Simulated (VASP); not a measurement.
A run of VASP 6.6.1:

INCAR

```
SYSTEM = C
PREC = Accurate
ENCUT = 520
EDIFF = 1E-7
ISMEAR = 0
SIGMA = 0.02
LREAL = .False.
LASPH = .True.
NELM = 120
ALGO = Normal
ISIF = 2
LWAVE = .False.
LCHARG = .False.
IBRION = 2
NSW = 60
EDIFFG = -0.002
GGA_COMPAT = .False.
NELMIN = 4
```

File KPOINTS:

```
regular mesh
0
Gamma
  9 9 9
  0 0 0
```

File POSCAR:

```
C
1.0
   -0.0130905857      1.7703143325      1.7703143325
    1.7703143325     -0.0130905857      1.7703143325
    1.7703143325      1.7703143325     -0.0130905857
C
2
Direct
   -0.0000942542     -0.0000942542     -0.0000942542
    0.2500942542      0.2500942542      0.2500942542
```

Potentials or basis: VASP PAW LDA potentials, release 64 (C).

Command:

```sh
$ cat potpaw_LDA.64/C/POTCAR > POTCAR
$ mpirun -np 1 vasp_std > vasp.out
```

Hardware: 1 thread of Intel Xeon 8481C (shared host).

Problem. Estimate the wall time of this run.

Solution. Run time: 12 s on 1 thread of Intel Xeon 8481C, with other jobs on the host, peak memory 0.11 GiB. Counts: scf iterations 19, k points 85, ion steps 3.
